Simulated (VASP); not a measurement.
**CdF2: single point with revPBE**

CdF2:

```
Cd F
1.0
     0.00000    2.69400    2.69400
     2.69400    0.00000    2.69400
     6.54270    6.54270   -1.15470
Cd F
2 4
Direct
  0.00000 0.00000 0.00000
  0.08109 0.08109 0.37837
  0.27027 0.27027 0.09459
  0.81082 0.81082 0.28378
  0.35136 0.35136 0.47296
  0.89190 0.89190 0.66214
```

```
Program             : VASP 6.6.1
Task                : single point
Functional          : revPBE
Potentials or basis : VASP PAW PBE potentials, release 64 (Cd, F)
Cutoff              : 520 eV
k mesh              : 5 × 5 × 5
Occupations         : fermi-dirac, width 0.15 eV
Spin                : no spin polarisation
```

```yaml
Largest_force: 2.501 eV/Å
Band_gap_on_the_k_mesh: zero (bands 26 and 27 overlap by 0.02 eV)
```

Forces in eV/Å, atoms in the order of the input:
```
Cd  -0.271 -0.271  0.271
Cd   1.444  1.444 -1.444
F   -0.893 -0.893  0.893
F   -0.661 -0.661  0.661
F   -0.391 -0.391  0.391
F    0.772  0.772 -0.772
```

Levels at points of the mesh, in eV from the Fermi level:
| k point | band 22 | band 23 | band 24 | band 25 | band 26 | band 27 | band 28 | band 29 | band 30 | band 31 |
| --- | --- | --- | --- | --- | --- | --- | --- | --- | --- | --- |
| (0.00, 0.00, 0.00) | -1.40 | -1.09 | -1.09 | -0.60 | -0.40 | -0.40 | 4.09 | 5.71 | 9.68 | 9.68 |

Wall time 82 s on 1 thread of Intel Xeon 8481C (shared host), peak memory 0.24 GiB.

Caveat: the k points lie up to 0.38 Å⁻¹ apart; the PAW data sets were made with another functional, which shifts forces and pressure a little.
